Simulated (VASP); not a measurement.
Runs of VASP 6.6.1 on Ga. The structure is that of space group P6_3/mmc (No. 194), or close to it. The cells are those of the table. This isn't the form of Ga at room conditions, which is orthorhombic.

```csv
cell,gap on the mesh (eV),pressure (GPa)
"a = 2.938, b = 2.938, c = 9.594 Å, angles 90.0, 90.0, 120.0°, 4 atoms",none,(a)
"a = 3.021, b = 3.021, c = 9.864 Å, angles 90.0, 90.0, 120.0°, 4 atoms",none,0.2
"a = 3.137, b = 3.137, c = 10.244 Å, angles 90.0, 90.0, 120.0°, 4 atoms",none,(b)
"a = 2.895, b = 2.895, c = 9.453 Å, angles 90.0, 90.0, 120.0°, 4 atoms",none,8.0
"a = 2.980, b = 2.980, c = 9.731 Å, angles 90.0, 90.0, 120.0°, 4 atoms",none,2.1
```

Alike in all rows: task single point; level revPBE; potentials or basis VASP PAW PBE potentials, release 64 (Ga_d); no spin polarisation; k mesh 13 × 13 × 4; cutoff (eV) 520; smearing fermi-dirac 0.1 eV.

**Question.** Fill in the values left out.

**Answer.** (a) 4.6; (b) -3.7.

Caveats: the PAW data sets were made with another functional, which shifts forces and pressure a little; the cell stands under pressure (at least some runs); the cell stands under tension (at least some runs).

A k mesh can miss the band edges, and the runs leave out spin-orbit coupling on Ga.

A gap of «none» marks levels without a gap at the run's occupations.

Timing: 5 timed runs behind this (revPBE single point; inputs of 4 atoms) needed 2 to 2.7 min of wall time each (median 2.4 min), on one MPI rank of AMD EPYC 9755. Launch command: `mpirun -np 1 vasp_std > vasp.out`. The hosts were shared with other jobs, which can slow a run.
